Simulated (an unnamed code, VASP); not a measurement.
## Two plane-wave programs on AgSn2SeI3

The input INCAR:

```
ALGO = Normal
EDIFF = 1E-6
EDIFFG = -0.08
ENCUT = 600
GGA = PE
IBRION = 2
ISIF = 3
ISMEAR = 0
LASPH = True
LCHARG = False
LREAL = False
LWAVE = False
NELM = 60
NSW = 36
PREC = Accurate
SIGMA = 0.15
```

The input KPOINTS:

```
k-points
0
Gamma
  2 2 2
```

File POSCAR:

```
AgSn2SeI3
1.0
    3.4079842600      1.9676006300      5.5414898400
   -3.4079842600      1.9676006300      5.5414898400
    0.0000000000     -3.9352012600      5.5414898400
Ag Sn Se I
1 2 1 3
Direct
    0.5000000000      0.5000000000      0.5000000000
    0.7817260000      0.7817260000      0.7817260000
    0.2182740000      0.2182740000      0.2182740000
    0.0000000000      0.0000000000      0.0000000000
    0.5000000000      0.5000000000      0.0000000000
    0.0000000000      0.5000000000      0.5000000000
    0.5000000000      0.0000000000      0.5000000000
```

Input for the unnamed code:

```yaml
crystal:
  lattice:
    - [3.40798426, 1.96760063, 5.54148984]
    - [-3.40798426, 1.96760063, 5.54148984]
    - [0.0, -3.93520126, 5.54148984]
  atoms:
    - { symbol: Ag, position: [0.5, 0.5, 0.5] }
    - { symbol: Sn, position: [0.781726, 0.781726, 0.781726] }
    - { symbol: Sn, position: [0.218274, 0.218274, 0.218274] }
    - { symbol: Se, position: [0.0, 0.0, 0.0] }
    - { symbol: I, position: [0.5, 0.5, 0.0] }
    - { symbol: I, position: [0.0, 0.5, 0.5] }
    - { symbol: I, position: [0.5, 0.0, 0.5] }
basis:
  ecutwfc: 420
kpoints:
  mp_grid: { grid: [2, 2, 2] }
hamiltonian:
  xc: pbe
scf:
  occupations: { method: gaussian, width: 0.15 }
  lower_state_search: "off"
output:
  forces: true
  stress: true
  eigenvalues: true
relax:
  adjacent_minimum: "off"
  f_tol: 0.08
  max_steps: 16
  cell: { stress_tol: 0.8 }
```

Change from the starting cell: species swapped into the InRh3PbS2 type (R-3m, No. 166).

Alike in both runs: task relaxation of cell and atoms; functional PBE; k mesh 2 × 2 × 2; occupations gaussian, width 0.15 eV; no spin polarisation.

|  | VASP | unnamed code |
| --- | --- | --- |
| version | VASP 6.6.1 | unnamed code |
| potentials or method | VASP PAW PBE potentials, release 64 (Ag, Sn_d, Se, I), cutoff 600 eV | scalar-relativistic, plane waves, PAW |
| valence electrons in the cell | 66 | 114 |

|  | VASP | unnamed code | unnamed code less VASP |
| --- | --- | --- | --- |
| gap on the k mesh at the Fermi level, each at its own relaxed structure (eV) | none | none | - |
| relaxed volume (Å³/atom) | 43.12 | 42.67 | -0.442 |
| relaxed cell length with the largest relative difference (Å) | 6.712 | 6.691 | -0.0207 |

A gap of «none» marks a metal or a gap that the smearing closes. VASP's potentials hold 66 valence electrons a cell and the unnamed code's 114, so a difference there can come from the potentials and not from the codes.

The k mesh is coarse, so the values compare programs but aren't converged. Spin-orbit coupling is off throughout. Noted on VASP's run: the volume moved by over 15 %.

Time and hardware:

|  | unnamed code | VASP |
| --- | --- | --- |
| wall time | 89 s | not given |
| run on | 1 thread | 1 core |
| processor | Arm Neoverse V1 | Intel Xeon Platinum 8488C (Sapphire Rapids) |
| launch command | `dft run input.yaml --threads 1 --pin off --max-ram 2560MiB --backend cpu --events-out ev --progress --plain --runs-dir out` | `mpirun -np 1 vasp_std > vasp.out` |

Each time is that of a single run on a shared host, so it is rough. The unnamed code's time covers its whole relaxation, of 16 steps. The unnamed code was a development build. These times show the scale of the cost.
